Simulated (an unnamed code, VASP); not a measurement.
# ZnO in VASP and in the unnamed code

The input POSCAR:

```
ZnO
1.0
    3.4940166523      0.0000000000      0.0000000000
   -1.7470083261      3.0259071821      0.0000000000
    0.0000000000      0.0000000000      5.2114160271
Zn O
2 2
Direct
    0.3333333333      0.6666666667      0.0012360734
    0.6666666667      0.3333333333      0.5012360734
    0.3333333333      0.6666666667      0.3808639266
    0.6666666667      0.3333333333      0.8808639266
```

The input INCAR.step1:

```
SYSTEM = ZnO
ALGO = Normal ; EDIFF = 1E-4
ENCUT = 520 ; GGA = PE
ISMEAR = 0 ; LASPH = .True.
LCHARG = .False. ; LREAL = .False.
LWAVE = .True. ; NBANDS = 26
NELM = 60 ; PREC = Accurate
SIGMA = 0.05
```

The input INCAR.step2:

```
SYSTEM = ZnO
ALGO = Normal ; EDIFF = 1E-7
ENCUT = 520 ; ISIF = 2
ISMEAR = 0 ; ISTART = 1
LASPH = .True. ; LCHARG = .True.
LELF = .True. ; LMIXTAU = .True.
LREAL = .False. ; LVHAR = .True.
LWAVE = .False. ; METAGGA = R2SCAN
NBANDS = 26 ; NELM = 60
PREC = Accurate ; SIGMA = 0.05
```

KPOINTS

```
k-points
0
Gamma
  12 12 6
  0 0 0
```

Input for the unnamed code:

```yaml
crystal:
  lattice:
    - [3.4940166523, 0.0, 0.0]
    - [-1.7470083261, 3.0259071821, 0.0]
    - [0.0, 0.0, 5.2114160271]
  atoms:
    - { symbol: Zn, position: [0.3333333333, 0.6666666667, 0.0012360734] }
    - { symbol: Zn, position: [0.6666666667, 0.3333333333, 0.5012360734] }
    - { symbol: O, position: [0.3333333333, 0.6666666667, 0.3808639266] }
    - { symbol: O, position: [0.6666666667, 0.3333333333, 0.8808639266] }
basis:
  ecutwfc: 500
kpoints:
  mp_grid: { grid: [12, 12, 6] }
hamiltonian:
  xc: r2scan
scf:
  occupations: { method: gaussian, width: 0.05 }
output:
  forces: true
  stress: true
  eigenvalues: true
```

Change from the starting cell: strain +0.080 along x and y, +0.000 along z, atoms carried along.

Alike in both runs: task single point; functional r2SCAN; k mesh 12 × 12 × 6; occupations gaussian, width 0.05 eV; no spin polarisation.

```csv
,VASP,unnamed code
version,VASP 6.6.1,unnamed code
potentials or method,"VASP PAW PBE potentials, release 64 (Zn, O)","scalar-relativistic, plane waves, PAW"
plane-wave cutoff (eV),520,500
valence electrons in the cell,36,36
```

VASP gave:

| Quantity | Value |
| --- | --- |
| gap on the k mesh at the Fermi level (eV) | 0.98 |
| least direct gap on the mesh (eV) | 0.98 |
| pressure (GPa) | -15.1 |
| traceless stress, the component that is largest in VASP (GPa) | 7.48 |
| rms of the force components (eV/Å) | 0.209 |

Task: What did the unnamed code give for the same quantities?

Result: gap on the k mesh at the Fermi level (eV): 1.00; least direct gap on the mesh (eV): 1.00; pressure (GPa): -15.6; traceless stress, the component that is largest in VASP (GPa): 7.13; rms of the force components (eV/Å): 0.183.

VASP's potentials were made for PBE, not for r2SCAN. Atom by atom the forces differ by 0.026 eV/Å (rms over components).

Run times:

- unnamed code: 19 s of wall time on 2 threads of an Arm Neoverse N1, started by `dft run input.yaml --threads 2 --pin off --max-ram 5120MiB --backend cpu --events-out ev --progress --plain --runs-dir out`.

Each run was timed once on a host shared with other jobs, which can slow it. A run may also have computed things that aren't shown. The unnamed code was a development build. These times show the scale of the cost.
